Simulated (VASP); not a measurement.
# Ga2As3 (P6/mmm) in VASP: single point with PBE

Aim: the single point of Ga2As3 with PBE.

All numbers are computed with VASP 6.6.1; they aren't measurements. Logs are shortened: lines on timing, memory, paths and dates and some standing lists are left out, and cuts for length are marked.

## Step 1: The cell of the first run

It takes space group P6/mmm (No. 191, hexagonal). Conventional cell: a = 5.579 Å, b = 5.579 Å, c = 5.092 Å, α = 90.00°, β = 90.00°, γ = 120.00°. Ga (site symmetry 6/mmm) has 2 Ga at 2.55 Å within 3.4 Å. Within 3.4 Å of Ga (site symmetry 6/mmm) lie 2 Ga at 2.55 Å and 6 As at 2.79 Å. As (site symmetry mmm) has 4 As at 2.79 Å and 6 Ga at 2.79 to 3.78 Å within 3.8 Å.

The cell was generated, and may not be a known phase.

## Step 2: Single point, PBE

File INCAR:

```
  PREC = Accurate
  ENCUT = 500
  EDIFF = 1E-6
  ISMEAR = 0
  SIGMA = 0.2
  LREAL = False
  LASPH = True
  NELM = 120
  ALGO = Normal
  ISIF = 2
  LWAVE = False
  LCHARG = False
  GGA = PE
  NBANDS = 28
  GGA_COMPAT = False
```

File KPOINTS:

```
Automatic mesh
0
Gamma
  4 4 3
```

File POSCAR:

```
Ga2As3
1.0
    5.5794931125      0.0000000000      0.0000000000
   -2.7897465562      4.8319827756      0.0000000000
    0.0000000000      0.0000000000      5.0920300494
Ga As
2 3
Direct
    0.0000000000      0.0000000000      0.0000000000
    0.0000000000      0.0000000000      0.5000000000
    0.5000000000      0.0000000000      0.5000000000
    0.0000000000      0.5000000000      0.5000000000
    0.5000000000      0.5000000000      0.5000000000
```

Potentials or basis: VASP PAW PBE potentials, release 64 (Ga_d, As).

Launch:

```console
$ cat potpaw_PBE.64/Ga_d/POTCAR potpaw_PBE.64/As/POTCAR > POTCAR
$ mpirun -np 1 vasp_std > vasp.out
```

OUTCAR:

```text
PREC = Accurate
   ENCUT = 500
   EDIFF = 1E-6
   ISMEAR = 0
   LREAL = False
   LASPH = True
   NELM = 120
   ISIF = 2
   GGA = PE

 ion  position               nearest neighbor table
   1  0.000  0.000  0.000-   2 2.55   2 2.55
   2  0.000  0.000  0.500-   1 2.55   1 2.55   4 2.79   4 2.79   5 2.79   5 2.79   3 2.79   3 2.79

   3  0.500  0.000  0.500-   5 2.79   5 2.79   4 2.79   4 2.79   2 2.79   2 2.79
   4  0.000  0.500  0.500-   2 2.79   2 2.79   3 2.79   3 2.79   5 2.79   5 2.79
   5  0.500  0.500  0.500-   3 2.79   3 2.79   2 2.79   2 2.79   4 2.79   4 2.79

  LATTYP: Found a hexagonal cell.
 ALAT       =     5.5794931125
 C/A-ratio  =     0.9126330917

  Lattice vectors:

 A1 = (   5.5794931125,   0.0000000000,   0.0000000000)
 A2 = (  -2.7897465562,   4.8319827756,   0.0000000000)
 A3 = (   0.0000000000,   0.0000000000,   5.0920300494)

Analysis of symmetry for initial positions (statically):
=====================================================================
 Subroutine PRICEL returns:
 Original cell was already a primitive cell.

 Routine SETGRP: Setting up the symmetry group for a
 hexagonal supercell.

 Subroutine GETGRP returns: Found 24 space group operations
 (whereof 24 operations were pure point group operations)
 out of a pool of 24 trial point group operations.

The static configuration has the point symmetry D_6h.

Analysis of symmetry for dynamics (positions and initial velocities):
=====================================================================
 Subroutine PRICEL returns:
 Original cell was already a primitive cell.

 Routine SETGRP: Setting up the symmetry group for a
 hexagonal supercell.

 Subroutine GETGRP returns: Found 24 space group operations
 (whereof 24 operations were pure point group operations)
 out of a pool of 24 trial point group operations.

The dynamic configuration has the point symmetry D_6h.

 Subroutine INISYM returns: Found 24 space group operations
 (whereof 24 operations are pure point group operations),
 and found     1 'primitive' translations

----------------------------------------------------------------------------------------

                                     Primitive cell

  volume of cell :     137.2812

  direct lattice vectors                    reciprocal lattice vectors
     5.579493112  0.000000000  0.000000000     0.179227751  0.103477190  0.000000000
    -2.789746556  4.831982776  0.000000000     0.000000000  0.206954380  0.000000000
     0.000000000  0.000000000  5.092030049     0.000000000  0.000000000  0.196385330

  length of vectors
     5.579493112  5.579493112  5.092030049     0.206954380  0.206954380  0.196385330

  position of ions in fractional coordinates (direct lattice)
     0.000000000  0.000000000  0.000000000
     0.000000000  0.000000000  0.500000000
     0.500000000  0.000000000  0.500000000
     0.000000000  0.500000000  0.500000000
     0.500000000  0.500000000  0.500000000

  ion indices of the primitive-cell ions
   primitive index   ion index
                 1           1
                 2           2
                 3           3
                 4           4
                 5           5

----------------------------------------------------------------------------------------

 KPOINTS: Automatic mesh

Automatic generation of k-mesh.
 Grid dimensions read from file:
 generate k-points for:    4    4    3

 Generating k-lattice:

  Cartesian coordinates                     Fractional coordinates (reciprocal lattice)
     0.044806938  0.025869298  0.000000000     0.250000000  0.000000000  0.000000000
     0.000000000  0.051738595  0.000000000     0.000000000  0.250000000  0.000000000
     0.000000000  0.000000000  0.065461777     0.000000000  0.000000000  0.333333333

  Length of vectors
     0.051738595  0.051738595  0.065461777

  Shift w.r.t. Gamma in fractional coordinates (k-lattice)
     0.000000000  0.000000000  0.000000000

 Subroutine IBZKPT returns following result:
 ===========================================

 Found      8 irreducible k-points:

 Following reciprocal coordinates:
            Coordinates               Weight
  0.000000  0.000000  0.000000      1.000000
  0.250000  0.000000  0.000000      6.000000
  0.500000  0.000000  0.000000      3.000000
  0.250000  0.250000  0.000000      6.000000
  0.000000  0.000000  0.333333      2.000000
  0.250000  0.000000  0.333333     12.000000
  0.500000  0.000000  0.333333      6.000000
  0.250000  0.250000  0.333333     12.000000
   k-points           NKPTS =      8   k-points in BZ     NKDIM =      8   number of bands    NBANDS=     28
   number of dos      NEDOS =    301   number of ions     NIONS =      5
   total plane-waves  NPLWV =  70560
   dimension x,y,z NGX =    42 NGY =   42 NGZ =   40
   dimension x,y,z NGXF=    84 NGYF=   84 NGZF=   80
   ions per type =               2   3
   NGX,Y,Z   is equivalent  to a cutoff of  12.51, 12.51, 13.06 a.u.
   NGXF,Y,Z  is equivalent  to a cutoff of  25.03, 25.03, 26.12 a.u.
 SYSTEM =  unknown system
   PREC   = accura    normal or accurate (medium, high low for compatibility)
   ISTART =      0    job   : 0-new  1-cont  2-samecut
   ICHARG =      2    charge: 1-file 2-atom 10-const
   ISPIN  =      1    spin polarized calculation?
   LNONCOLLINEAR =      F non collinear calculations
   LSORBIT =      F    spin-orbit coupling
   LASPH  =      T    aspherical Exc in radial PAW
   ENCUT  =  500.0 eV  36.75 Ry    6.06 a.u.  10.17 10.17  9.28*2*pi/ulx,y,z
   NELM   =    120;   NELMIN=  2; NELMDL= -5     # of ELM steps
   EDIFF  = 0.1E-05   stopping-criterion for ELM
   LREAL  =      F    real-space projection
   EDIFFG = 0.1E-04   stopping-criterion for IOM
   NSW    =      0    number of steps for IOM
   IBRION =     -1    ionic relax: 0-MD 1-quasi-New 2-CG
   NFREE  =      0    steps in history (QN), initial steepest desc. (CG)
   ISIF   =      2    stress and relaxation
   ISYM   =      2    0-nonsym 1-usesym 2-fastsym
   POTIM  = 0.5000    time-step for ionic-motion
   TEBEG  =    0.0;   TEEND  =   0.0 temperature during run
   PSTRESS=    0.0 pullay stress
   NELECT =      41.0000    total number of electrons
   NUPDOWN=      -1.0000    fix difference up-down
   EMIN   =  10.00;   EMAX   =-10.00  energy-range for DOS
   EFERMI =   0.00;   METHOD = LEGACY
   ISMEAR =     0;   SIGMA  =   0.20  broadening in eV -4-tet -1-fermi 0-gaus
   EFERMI_NEDOS =   21; number of points for ismear=-14 and -15
   IALGO  =     38    algorithm
   IMIX   =      4    mixing-type and parameters
     AMIX     =   0.40;   BMIX     =  1.00
     AMIX_MAG =   1.60;   BMIX_MAG =  1.00
  volume/ion in A,a.u.               =      27.46       185.28
  Fermi-wavevector in a.u.,A,eV,Ry     =   1.094290  2.067908 16.292576  1.197471
  Thomas-Fermi vector in A             =   2.230592
   LORBIT       =      0    0 simple, 1 ext, 2 COOP (PROOUT), +10 PAW based schemes
   GGA     = PE    functional components
   LHFCALC =     F    Hartree Fock is set to
   AEXX    =    0.0000 exact exchange contribution
   IVDW    =     0    specifies the selected vdW correction
   LEPSILON=     F    determine dielectric tensor
   LRPA    =     F    only Hartree local field effects (RPA)
 non-spin polarized calculation
 Gauss-broadening in eV      SIGMA  =   0.20
  energy-cutoff  :      500.00
  volume of cell :      137.28
 maximum number of plane-waves:      3505
 NGX is ok and might be reduce to    42

 number of electron      41.0000014 magnetization

 Free energy of the ion-electron system (eV)
  ---------------------------------------------------
  ext. energy  EPLUGINS =         0.00000000
  ---------------------------------------------------
  free energy    TOTEN  =       -17.41369760 eV

  energy without entropy =      -17.33237360  energy(sigma->0) =      -17.37303560

 E-fermi :   2.6040     XC(G=0):  -8.7421

 val. band max:        2.5888244327   @ k =   0.5000   0.0000   0.3333
 cond. band min:       2.6279103517   @ k =   0.2500   0.2500   0.3333
 fundamental gap:      0.0390859190
 Fermi energy:         2.6039971383

 k-point     1 :       0.0000    0.0000    0.0000
  band No.  band energies     occupation
      1     -12.7106      2.00000
      2     -12.5249      2.00000
      3     -12.5249      2.00000
      4     -12.5166      2.00000
      5     -12.5166      2.00000
      6     -12.1464      2.00000
[... 20 lines left out ...]
     27       8.0303      0.00000
     28       8.0304      0.00000

 k-point     2 :       0.2500    0.0000    0.0000
  band No.  band energies     occupation
      1     -12.7102      2.00000
      2     -12.5249      2.00000
      3     -12.5244      2.00000
      4     -12.5171      2.00000
      5     -12.5168      2.00000
      6     -12.1479      2.00000
[... 20 lines left out ...]
     27       7.8959      0.00000
     28       8.2489      0.00000

 k-point     3 :       0.5000    0.0000    0.0000
  band No.  band energies     occupation
      1     -12.7099      2.00000
      2     -12.5250      2.00000
      3     -12.5240      2.00000
      4     -12.5175      2.00000
      5     -12.5169      2.00000
      6     -12.1499      2.00000
[... 20 lines left out ...]
     27       5.9739      0.00000
     28       8.1090      0.00000

 k-point     4 :       0.2500    0.2500    0.0000
  band No.  band energies     occupation
      1     -12.7099      2.00000
      2     -12.5247      2.00000
      3     -12.5242      2.00000
      4     -12.5174      2.00000
      5     -12.5171      2.00000
      6     -12.1453      2.00000
[... 20 lines left out ...]
     27       6.0756      0.00000
     28       7.4511      0.00000

 k-point     5 :       0.0000    0.0000    0.3333
  band No.  band energies     occupation
      1     -12.5704      2.00000
      2     -12.5236      2.00000
      3     -12.5236      2.00000
      4     -12.4807      2.00000
      5     -12.4807      2.00000
      6     -12.1531      2.00000
[... 20 lines left out ...]
     27       7.8285      0.00000
     28       7.8503      0.00000

 k-point     6 :       0.2500    0.0000    0.3333
  band No.  band energies     occupation
      1     -12.5699      2.00000
      2     -12.5236      2.00000
      3     -12.5233      2.00000
      4     -12.4817      2.00000
      5     -12.4809      2.00000
      6     -12.1509      2.00000
[... 20 lines left out ...]
     27       7.8096      0.00000
     28       8.6404      0.00000

 k-point     7 :       0.5000    0.0000    0.3333
  band No.  band energies     occupation
      1     -12.5694      2.00000
      2     -12.5236      2.00000
      3     -12.5230      2.00000
      4     -12.4827      2.00000
      5     -12.4811      2.00000
      6     -12.1535      2.00000
[... 20 lines left out ...]
     27       6.2557      0.00000
     28       8.1978      0.00000

 k-point     8 :       0.2500    0.2500    0.3333
  band No.  band energies     occupation
      1     -12.5694      2.00000
      2     -12.5234      2.00000
      3     -12.5231      2.00000
      4     -12.4823      2.00000
      5     -12.4815      2.00000
      6     -12.1463      2.00000
[... 20 lines left out ...]
     27       6.0393      0.00000
     28       7.6040      0.00000

------------------------ aborting loop because EDIFF is reached ----------------------------------------

  FORCE on cell =-STRESS in cart. coord.  units (eV):
  Direction    XX          YY          ZZ          XY          YZ          ZX
  --------------------------------------------------------------------------------------
  -------------------------------------------------------------------------------------
  Total        0.0095624      0.0095624      0.1464096      0.0000000      0.0000000      0.0000000
  in kB        0.1116001      0.1116001      1.7087126      0.0000000      0.0000000      0.0000000
  external PRESSURE =       0.6439710 kB  Pullay stress =       0.0000000 kB

 VOLUME and BASIS-vectors are now :
 -----------------------------------------------------------------------------
  energy-cutoff  :      500.00
  volume of cell :      137.28
      direct lattice vectors                 reciprocal lattice vectors
     5.579493112  0.000000000  0.000000000     0.179227751  0.103477190  0.000000000
    -2.789746556  4.831982776  0.000000000     0.000000000  0.206954380  0.000000000
     0.000000000  0.000000000  5.092030049     0.000000000  0.000000000  0.196385330

 POSITION                                       TOTAL-FORCE (eV/Angst)
 -----------------------------------------------------------------------------------
      0.00000      0.00000      0.00000        -0.000000      0.000000      0.000000
      0.00000      0.00000      2.54602        -0.000000      0.000000      0.000000
      2.78975      0.00000      2.54602         0.000000      0.000000      0.000000
     -1.39487      2.41599      2.54602         0.000000      0.000000      0.000000
      1.39487      2.41599      2.54602        -0.000000      0.000000      0.000000
 -----------------------------------------------------------------------------------
    total drift:                                0.000000     -0.000000     -0.000000

  FREE ENERGIE OF THE ION-ELECTRON SYSTEM (eV)
  ---------------------------------------------------
  free  energy   TOTEN  =       -17.4136976027 eV

  energy  without entropy=      -17.3323736048  energy(sigma->0) =      -17.37303560
```

Run time: 43 s. Hardware: 1 thread of Intel Xeon (Emerald Rapids), shared host; peak memory 0.25 GiB.

What came out:

```yaml
Free_energy: -17.4137 eV
Pressure: 0.1 GPa
Band_gap_on_the_k_mesh: zero (an odd number of electrons rules out a gap without spin polarisation)
```

Stress tensor (GPa, compression positive):
```
0.01 0.00 0.00
0.00 0.01 0.00
0.00 0.00 0.17
```

Levels at points of the mesh, in eV from the Fermi level:
```
           k point  band 17  band 18  band 19  band 20  band 21  band 22  band 23  band 24
(0.00, 0.00, 0.00)    -4.71    -3.52    -1.73     0.41     0.94     0.94     2.76     2.76
(0.50, 0.00, 0.00)    -1.98    -1.73    -1.23    -0.40    -0.14     0.40     0.68     0.98
```

Caveat: the k points lie up to 0.41 Å⁻¹ apart, too coarse for converged energies and pressures of a metal; an odd number of electrons without spin polarisation forces a metal; a magnetic or distorted state may lie lower.

The gap in the log of VASP goes by the Fermi energy; the results here count the filled bands.